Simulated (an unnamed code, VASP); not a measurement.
Two plane-wave programs on Na

The input INCAR:

```
PREC = Accurate ; ENCUT = 500
EDIFF = 1E-7 ; ISMEAR = 0
SIGMA = 0.1 ; LREAL = F
LASPH = T ; NELM = 120
ALGO = Normal ; ISIF = 3
LWAVE = F ; LCHARG = F
GGA = PS ; IBRION = 2
NSW = 80 ; EDIFFG = -0.05
GGA_COMPAT = F ; NELMIN = 4
```

KPOINTS

```
Automatic mesh
0
Gamma
  8 8 8
```

Contents of POSCAR:

```
Na
1.0
   -1.6904502239      1.6904502239      1.5909194068
    1.6904502239     -1.6904502239      1.5909194068
    1.6904502239      1.6904502239     -1.5909194068
Na
1
Direct
    0.0000000000      0.0000000000      0.0000000000
```

Input for the unnamed code:

```yaml
crystal:
  lattice:
    - [-1.6904502239, 1.6904502239, 1.5909194068]
    - [1.6904502239, -1.6904502239, 1.5909194068]
    - [1.6904502239, 1.6904502239, -1.5909194068]
  atoms:
    - { symbol: Na, position: [0.0, 0.0, 0.0] }
basis:
  ecutwfc: 420
kpoints:
  mp_grid: { grid: [8, 8, 8] }
hamiltonian:
  xc: pbesol
scf:
  occupations: { method: gaussian, width: 0.1 }
output:
  forces: true
  stress: true
  eigenvalues: true
relax:
  adjacent_minimum: "off"
  f_tol: 0.05
  max_steps: 60
  cell: { stress_tol: 0.5 }
```

Alike in both runs: task relaxation of cell and atoms; functional PBEsol; k mesh 8 × 8 × 8; occupations gaussian, width 0.1 eV; no spin polarisation.

|  | VASP | unnamed code |
| --- | --- | --- |
| version | VASP 6.6.1 | unnamed code |
| potentials or method | VASP PAW PBE potentials, release 64 (Na_pv) | scalar-relativistic, plane waves, PAW |
| plane-wave cutoff (eV) | 500 | 420 |
| valence electrons in the cell | 7 | 9 |

```tsv
	VASP	unnamed code	unnamed code less VASP
gap on the k mesh at the Fermi level, each at its own relaxed structure (eV)	none	none	-
relaxed volume (Å³/atom)	36.60	36.18	-0.420
relaxed length of the cell vector where the two differ most in proportion (Å)	3.626	3.613	-0.0128
```

VASP's potentials were made for PBE, not for PBEsol. A gap of «none» marks a metal or a gap that the smearing closes. VASP's potentials hold 7 valence electrons a cell and the unnamed code's 9, so a difference there can come from the potentials and not from the codes.

Noted on VASP's run: the volume moved by over 15 %.

Time and hardware:

|  | unnamed code | VASP |
| --- | --- | --- |
| wall time | 4.1 s | not given |
| run on | 1 thread | 1 core |
| processor | Intel Xeon 6975P-C (Granite Rapids) | AMD EPYC 7R13 (Zen 3) |
| launch command | `dft run input.yaml --threads 1 --pin off --max-ram 2560MiB --backend cpu --events-out ev --progress --plain --runs-dir out` | `mpirun -np 1 vasp_std > vasp.out` |

Each run was timed once on a host shared with other jobs, which can slow it. The unnamed code's time covers its whole relaxation, of 9 steps. The unnamed code was a development build.
